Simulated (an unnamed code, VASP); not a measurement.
# TiN: VASP beside the unnamed code

```
Ti N
1.0
     0.00000    2.08596    2.08596
     2.08596    0.00000    2.08596
     2.08596    2.08596    0.00000
Ti N
1 1
Direct
  0.00000 0.00000 0.00000
  0.50000 0.50000 0.50000
```

Alike in both runs: functional LDA; k mesh 14 × 14 × 14; occupations gaussian, width 0.1 eV; no spin polarisation.

The unnamed code relaxed the structure, and its values are those at the end. VASP's run is a single point on that final structure, the one shown.

|  | VASP | unnamed code |
| --- | --- | --- |
| version | VASP 6.6.1 | unnamed code |
| potentials or method | VASP PAW LDA potentials, release 64 (Ti_sv, N_h) | scalar-relativistic, plane waves, PAW |
| plane-wave cutoff (eV) | 1330 | 420 |
| valence electrons in the cell | 17 | 17 |

|  | VASP | unnamed code | unnamed code less VASP |
| --- | --- | --- | --- |
| gap on the k mesh at the Fermi level (eV) | none | none | - |
| pressure (GPa) | 0.9 | 0.0 | -0.94 |

The unnamed code warns that its potentials were made for another functional, while VASP's fit it. LDA's correlation is that of Perdew and Zunger in VASP and of Perdew and Wang (1992) in the unnamed code. A gap of «none» marks a metal or a gap that the smearing closes.

Run times:

|  | VASP | unnamed code |
| --- | --- | --- |
| wall time | not given | 2.8 s |
| run on | 1 core | 3 threads |
| processor | Intel Xeon Platinum 8259CL (Skylake/Cascade Lake) | Intel Xeon at 2.3 GHz |
| launch command | `mpirun -np 1 vasp_std > vasp.out` | `dft run input.yaml --threads 3 --pin off --max-ram 6144MiB --backend cpu --events-out ev --progress --plain --runs-dir out` |

Each run was timed once on a host shared with other jobs, which can slow it. The unnamed code's time covers its whole relaxation, of 4 steps. The unnamed code was a development build. These times show the scale of the cost.
